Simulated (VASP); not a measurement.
# ZnO (Fm-3m) in VASP: single point with r2SCAN

Aim: the single point of ZnO with r2SCAN.

Everything below comes from runs of VASP 6.6.1. Logs are shortened: lines on timing, memory, paths and dates and some standing lists are left out, and cuts for length are marked.

### Step 1. The cell of the first run

Symmetry: Fm-3m, No. 225, cubic system. The conventional cell has a = 4.268 Å, b = 4.268 Å, c = 4.268 Å, α = 90.00°, β = 90.00°, γ = 90.00°. Within 2.8 Å of Zn (site symmetry m-3m) lie 6 O at 2.13 Å. O (site symmetry m-3m) has 6 Zn at 2.13 Å within 2.8 Å.

### Step 2. Single point, r2SCAN

Contents of POSCAR:

```
ZnO
1.0
    0.0000000000      2.1337573588      2.1337573588
    2.1337573588      0.0000000000      2.1337573588
    2.1337573588      2.1337573588      0.0000000000
Zn O
1 1
Direct
    0.0000000000      0.0000000000      0.0000000000
    0.5000000000      0.5000000000      0.5000000000
```

Contents of INCAR.step1:

```
  PREC = Accurate
  ENCUT = 1480
  ISMEAR = 0
  SIGMA = 0.02
  LREAL = F
  LASPH = T
  NELM = 120
  NBANDS = 16
  GGA = PE
  ALGO = Normal
  EDIFF = 1E-5
  LWAVE = T
  LCHARG = F
  GGA_COMPAT = F
```

Contents of INCAR.step2:

```
  PREC = Accurate
  ENCUT = 1480
  EDIFF = 1E-6
  ISMEAR = 0
  SIGMA = 0.02
  LREAL = F
  LASPH = T
  NELM = 120
  ALGO = Normal
  ISIF = 2
  LWAVE = F
  LCHARG = F
  METAGGA = R2SCAN
  LMIXTAU = T
  NBANDS = 16
  ISTART = 1
  GGA_COMPAT = F
```

Contents of KPOINTS:

```
Automatic mesh
0
Gamma
  12 12 12
```

Potentials or basis: VASP PAW PBE potentials, release 64 (Zn, O_h).

Started as:

```bash
cat potpaw_PBE.64/Zn/POTCAR potpaw_PBE.64/O_h/POTCAR > POTCAR
cp INCAR.step1 INCAR
mpirun -np 1 vasp_std > vasp.out
cp INCAR.step2 INCAR
mpirun -np 1 vasp_std > vasp.out
```

OUTCAR:

```text
PREC = Accurate
   ENCUT = 1480
   EDIFF = 1E-6
   ISMEAR = 0
   LREAL = F
   LASPH = T
   NELM = 120
   ISIF = 2
   METAGGA = R2SCAN
   ISTART = 1

 ion  position               nearest neighbor table
   1  0.000  0.000  0.000-   2 2.13   2 2.13   2 2.13   2 2.13   2 2.13   2 2.13
   2  0.500  0.500  0.500-   1 2.13   1 2.13   1 2.13   1 2.13   1 2.13   1 2.13

  LATTYP: Found a face centered cubic cell.
 ALAT       =     4.2675147176

  Lattice vectors:

 A1 = (   0.0000000000,   2.1337573588,   2.1337573588)
 A2 = (   2.1337573588,   0.0000000000,   2.1337573588)
 A3 = (   2.1337573588,   2.1337573588,   0.0000000000)

Analysis of symmetry for initial positions (statically):
=====================================================================
 Subroutine PRICEL returns:
 Original cell was already a primitive cell.

 Routine SETGRP: Setting up the symmetry group for a
 face centered cubic supercell.

 Subroutine GETGRP returns: Found 48 space group operations
 (whereof 48 operations were pure point group operations)
 out of a pool of 48 trial point group operations.

The static configuration has the point symmetry O_h .

Analysis of symmetry for dynamics (positions and initial velocities):
=====================================================================
 Subroutine PRICEL returns:
 Original cell was already a primitive cell.

 Routine SETGRP: Setting up the symmetry group for a
 face centered cubic supercell.

 Subroutine GETGRP returns: Found 48 space group operations
 (whereof 48 operations were pure point group operations)
 out of a pool of 48 trial point group operations.

The dynamic configuration has the point symmetry O_h .

 Subroutine INISYM returns: Found 48 space group operations
 (whereof 48 operations are pure point group operations),
 and found     1 'primitive' translations

----------------------------------------------------------------------------------------

                                     Primitive cell

  volume of cell :      19.4297

  direct lattice vectors                    reciprocal lattice vectors
     0.000000000  2.133757359  2.133757359    -0.234328424  0.234328424  0.234328424
     2.133757359  0.000000000  2.133757359     0.234328424 -0.234328424  0.234328424
     2.133757359  2.133757359  0.000000000     0.234328424  0.234328424 -0.234328424

  length of vectors
     3.017588596  3.017588596  3.017588596     0.405868737  0.405868737  0.405868737

  position of ions in fractional coordinates (direct lattice)
     0.000000000  0.000000000  0.000000000
     0.500000000  0.500000000  0.500000000

  ion indices of the primitive-cell ions
   primitive index   ion index
                 1           1
                 2           2

----------------------------------------------------------------------------------------

 KPOINTS: Automatic mesh

Automatic generation of k-mesh.
 Grid dimensions read from file:
 generate k-points for:   12   12   12

 Generating k-lattice:

  Cartesian coordinates                     Fractional coordinates (reciprocal lattice)
    -0.019527369  0.019527369  0.019527369     0.083333333  0.000000000  0.000000000
     0.019527369 -0.019527369  0.019527369     0.000000000  0.083333333  0.000000000
     0.019527369  0.019527369 -0.019527369     0.000000000  0.000000000  0.083333333

  Length of vectors
     0.033822395  0.033822395  0.033822395

  Shift w.r.t. Gamma in fractional coordinates (k-lattice)
     0.000000000  0.000000000  0.000000000

 Subroutine IBZKPT returns following result:
 ===========================================

 Found     72 irreducible k-points:

 Following reciprocal coordinates:
            Coordinates               Weight
  0.000000  0.000000  0.000000      1.000000
  0.083333  0.000000  0.000000      8.000000
  0.166667  0.000000  0.000000      8.000000
  0.250000  0.000000  0.000000      8.000000
  0.333333  0.000000  0.000000      8.000000
  0.416667  0.000000  0.000000      8.000000
[... 16 lines left out ...]
  0.500000  0.166667  0.000000     24.000000
 -0.416667  0.166667  0.000000     24.000000
 [... further k-points ...]
   k-points           NKPTS =     72   k-points in BZ     NKDIM =     72   number of bands    NBANDS=     16
   number of dos      NEDOS =    301   number of ions     NIONS =      2
   total plane-waves  NPLWV =  64000
   dimension x,y,z NGX =    40 NGY =   40 NGZ =   40
   dimension x,y,z NGXF=    80 NGYF=   80 NGZF=   80
   ions per type =               1   1
   NGX,Y,Z   is equivalent  to a cutoff of  22.04, 22.04, 22.04 a.u.
   NGXF,Y,Z  is equivalent  to a cutoff of  44.07, 44.07, 44.07 a.u.
 SYSTEM =  unknown system
   PREC   = accura    normal or accurate (medium, high low for compatibility)
   ISTART =      1    job   : 0-new  1-cont  2-samecut
   ICHARG =      0    charge: 1-file 2-atom 10-const
   ISPIN  =      1    spin polarized calculation?
   LNONCOLLINEAR =      F non collinear calculations
   LSORBIT =      F    spin-orbit coupling
   LASPH  =      T    aspherical Exc in radial PAW
   ENCUT  = 1480.0 eV 108.78 Ry   10.43 a.u.   9.47  9.47  9.47*2*pi/ulx,y,z
   NELM   =    120;   NELMIN=  2; NELMDL=  0     # of ELM steps
   EDIFF  = 0.1E-05   stopping-criterion for ELM
   LREAL  =      F    real-space projection
   EDIFFG = 0.1E-04   stopping-criterion for IOM
   NSW    =      0    number of steps for IOM
   IBRION =     -1    ionic relax: 0-MD 1-quasi-New 2-CG
   NFREE  =      0    steps in history (QN), initial steepest desc. (CG)
   ISIF   =      2    stress and relaxation
   ISYM   =      2    0-nonsym 1-usesym 2-fastsym
   POTIM  = 0.5000    time-step for ionic-motion
   TEBEG  =    0.0;   TEEND  =   0.0 temperature during run
   PSTRESS=    0.0 pullay stress
   NELECT =      18.0000    total number of electrons
   NUPDOWN=      -1.0000    fix difference up-down
   EMIN   =  10.00;   EMAX   =-10.00  energy-range for DOS
   EFERMI =   0.00;   METHOD = LEGACY
   ISMEAR =     0;   SIGMA  =   0.02  broadening in eV -4-tet -1-fermi 0-gaus
   EFERMI_NEDOS =   21; number of points for ismear=-14 and -15
   IALGO  =     38    algorithm
   IMIX   =      4    mixing-type and parameters
     AMIX     =   0.40;   BMIX     =  1.00
     AMIX_MAG =   1.60;   BMIX_MAG =  1.00
  volume/ion in A,a.u.               =       9.71        65.56
  Fermi-wavevector in a.u.,A,eV,Ry     =   1.595918  3.015848 34.653426  2.546955
  Thomas-Fermi vector in A             =   2.693762
   LORBIT       =      0    0 simple, 1 ext, 2 COOP (PROOUT), +10 PAW based schemes
   METAGGA = R2SCAN    functional components
   LHFCALC =     F    Hartree Fock is set to
   AEXX    =    0.0000 exact exchange contribution
   IVDW    =     0    specifies the selected vdW correction
   LEPSILON=     F    determine dielectric tensor
   LRPA    =     F    only Hartree local field effects (RPA)
 non-spin polarized calculation
 Gauss-broadening in eV      SIGMA  =   0.02
  energy-cutoff  :     1480.00
  volume of cell :       19.43
 maximum number of plane-waves:      2565
 NGX is ok and might be reduce to    40

 number of electron      18.0000000 magnetization

 Free energy of the ion-electron system (eV)
  ---------------------------------------------------
  ext. energy  EPLUGINS =         0.00000000
  ---------------------------------------------------
  free energy    TOTEN  =       -17.96652844 eV

  energy without entropy =      -17.96652844  energy(sigma->0) =      -17.96652844

 E-fermi :   3.0116     XC(G=0): -13.1301

 val. band max:        2.8464592880   @ k =   0.5000   0.0000   0.0000
 cond. band min:       4.3973659206   @ k =   0.0000   0.0000   0.0000
 fundamental gap:      1.5509066326
 Fermi energy:         3.0115875133

 k-point     1 :       0.0000    0.0000    0.0000
  band No.  band energies     occupation
      1     -16.7600      2.00000
      2      -2.0640      2.00000
      3      -2.0640      2.00000
      4      -2.0640      2.00000
      5      -1.8752      2.00000
      6      -1.8752      2.00000
[... 8 lines left out ...]
     15      23.5977      0.00000
     16      23.5977      0.00000

 k-point     2 :       0.0833    0.0000    0.0000
  band No.  band energies     occupation
      1     -16.6845      2.00000
      2      -2.1196      2.00000
      3      -2.0729      2.00000
      4      -2.0729      2.00000
      5      -1.9509      2.00000
      6      -1.9509      2.00000
[... 8 lines left out ...]
     15      23.4861      0.00000
     16      23.4861      0.00000

 k-point     3 :       0.1667    0.0000    0.0000
  band No.  band energies     occupation
      1     -16.4706      2.00000
      2      -2.3678      2.00000
      3      -2.2865      2.00000
      4      -2.2865      2.00000
      5      -1.9355      2.00000
      6      -1.9355      2.00000
[... 8 lines left out ...]
     15      23.8905      0.00000
     16      23.8905      0.00000

 k-point     4 :       0.2500    0.0000    0.0000
  band No.  band energies     occupation
      1     -16.1581      2.00000
      2      -2.9720      2.00000
      3      -2.5938      2.00000
      4      -2.5938      2.00000
      5      -1.8447      2.00000
      6      -1.8447      2.00000
[... 8 lines left out ...]
     15      24.8875      0.00000
     16      24.8875      0.00000

 k-point     5 :       0.3333    0.0000    0.0000
  band No.  band energies     occupation
      1     -15.8172      2.00000
      2      -3.7653      2.00000
      3      -2.8649      2.00000
      4      -2.8649      2.00000
      5      -1.7480      2.00000
      6      -1.7480      2.00000
[... 8 lines left out ...]
     15      26.2807      0.00000
     16      26.2807      0.00000

 k-point     6 :       0.4167    0.0000    0.0000
  band No.  band energies     occupation
      1     -15.5452      2.00000
      2      -4.3866      2.00000
      3      -3.0453      2.00000
      4      -3.0453      2.00000
      5      -1.6756      2.00000
      6      -1.6756      2.00000
[... 8 lines left out ...]
     15      27.8422      0.00000
     16      27.8422      0.00000

 k-point     7 :       0.5000    0.0000    0.0000
  band No.  band energies     occupation
      1     -15.4399      2.00000
      2      -4.6178      2.00000
      3      -3.1082      2.00000
      4      -3.1082      2.00000
      5      -1.6488      2.00000
      6      -1.6488      2.00000
[... 8 lines left out ...]
     15      28.7699      0.00000
     16      28.7699      0.00000

 k-point     8 :       0.0833    0.0833    0.0000
  band No.  band energies     occupation
      1     -16.6602      2.00000
      2      -2.1422      2.00000
      3      -2.0916      2.00000
      4      -2.0685      2.00000
      5      -2.0685      2.00000
      6      -1.8620      2.00000
[... 8 lines left out ...]
     15      24.7047      0.00000
     16      25.1453      0.00000

 k-point     9 :       0.1667    0.0833    0.0000
  band No.  band energies     occupation
      1     -16.4949      2.00000
      2      -2.4714      2.00000
      3      -2.2013      2.00000
      4      -2.1350      2.00000
      5      -2.0206      2.00000
      6      -1.8666      2.00000
[... 8 lines left out ...]
     15      24.7739      0.00000
     16      25.7967      0.00000
[... 172 lines left out ...]
 k-point    19 :       0.1667    0.1667    0.0000
  band No.  band energies     occupation
      1     -16.3875      2.00000
      2      -2.7652      2.00000
      3      -2.1673      2.00000
      4      -2.0612      2.00000
      5      -2.0612      2.00000
      6      -1.8257      2.00000
[... 8 lines left out ...]
     15      27.8619      0.00000
     16      27.8619      0.00000

 k-point    20 :       0.2500    0.1667    0.0000
  band No.  band energies     occupation
      1     -16.1687      2.00000
      2      -3.1057      2.00000
      3      -2.2982      2.00000
      4      -2.1525      2.00000
      5      -2.0086      2.00000
      6      -1.7788      2.00000
[... 8 lines left out ...]
     15      27.8375      0.00000
     16      28.3723      0.00000

 k-point    21 :       0.3333    0.1667    0.0000
  band No.  band energies     occupation
      1     -15.8846      2.00000
      2      -3.4543      2.00000
      3      -2.5797      2.00000
      4      -2.3995      2.00000
      5      -1.9246      2.00000
      6      -1.6970      2.00000
[... 8 lines left out ...]
     15      27.8045      0.00000
     16      28.8227      0.00000

 k-point    22 :       0.4167    0.1667    0.0000
  band No.  band energies     occupation
      1     -15.6059      2.00000
      2      -3.8122      2.00000
      3      -2.8879      2.00000
      4      -2.6706      2.00000
      5      -1.8253      2.00000
      6      -1.6371      2.00000
[... 8 lines left out ...]
     15      27.8764      0.00000
     16      29.5048      0.00000

 k-point    23 :       0.5000    0.1667    0.0000
  band No.  band energies     occupation
      1     -15.4168      2.00000
      2      -4.1066      2.00000
      3      -3.0349      2.00000
      4      -2.8839      2.00000
      5      -1.7299      2.00000
      6      -1.6246      2.00000
[... 8 lines left out ...]
     15      27.6428      0.00000
     16      29.3155      0.00000

 k-point    24 :      -0.4167    0.1667    0.0000
  band No.  band energies     occupation
      1     -15.3846      2.00000
      2      -4.1888      2.00000
      3      -3.0003      2.00000
      4      -2.9968      2.00000
      5      -1.6630      2.00000
      6      -1.6630      2.00000
[... 8 lines left out ...]
     15      27.0547      0.00000
     16      27.7018      0.00000

 [... further k-points ...]

------------------------ aborting loop because EDIFF is reached ----------------------------------------

  FORCE on cell =-STRESS in cart. coord.  units (eV):
  Direction    XX          YY          ZZ          XY          YZ          ZX
  --------------------------------------------------------------------------------------
  -------------------------------------------------------------------------------------
  Total        0.1510162      0.1510162      0.1510162      0.0000000      0.0000000      0.0000000
  in kB       12.4528585     12.4528585     12.4528585      0.0000000      0.0000000      0.0000000
  external PRESSURE =      12.4528585 kB  Pullay stress =       0.0000000 kB

 VOLUME and BASIS-vectors are now :
 -----------------------------------------------------------------------------
  energy-cutoff  :     1480.00
  volume of cell :       19.43
      direct lattice vectors                 reciprocal lattice vectors
     0.000000000  2.133757359  2.133757359    -0.234328424  0.234328424  0.234328424
     2.133757359  0.000000000  2.133757359     0.234328424 -0.234328424  0.234328424
     2.133757359  2.133757359  0.000000000     0.234328424  0.234328424 -0.234328424

 POSITION                                       TOTAL-FORCE (eV/Angst)
 -----------------------------------------------------------------------------------
      0.00000      0.00000      0.00000        -0.000000      0.000000     -0.000000
      2.13376      2.13376      2.13376         0.000000     -0.000000      0.000000
 -----------------------------------------------------------------------------------
    total drift:                                0.000000     -0.000000     -0.000000

  FREE ENERGIE OF THE ION-ELECTRON SYSTEM (eV)
  ---------------------------------------------------
  free  energy   TOTEN  =       -17.9665284428 eV

  energy  without entropy=      -17.9665284428  energy(sigma->0) =      -17.96652844
```

Run time: 4.8 min. Hardware: 1 thread of Intel Xeon Platinum 8375C at 2.90GHz (Ice Lake), shared host; peak memory 0.34 GiB.

Results:

```yaml
Free_energy: -17.9665 eV
Pressure: 1.2 GPa
Band_gap_on_the_k_mesh: 1.55 eV (least direct gap 2.99 eV)
```

Levels at points of the mesh, in eV from the valence-band top:
| k point | band 6 | band 7 | band 8 | band 9 | band 10 | band 11 | band 12 | band 13 |
| --- | --- | --- | --- | --- | --- | --- | --- | --- |
| (0.00, 0.00, 0.00) | -4.72 | -1.44 | -1.44 | -1.44 | 1.55 | 18.85 | 18.85 | 18.85 |
| (0.50, 0.00, 0.00) | -4.50 | -3.64 | 0.00 | 0.00 | 6.20 | 10.06 | 13.80 | 13.80 |
| (0.50, 0.50, 0.00) | -4.38 | -4.09 | -2.90 | -2.90 | 5.04 | 11.70 | 11.97 | 16.66 |

Caveat: the PAW data sets were made with another functional, which shifts forces and pressure a little. A k mesh can miss the band edges.
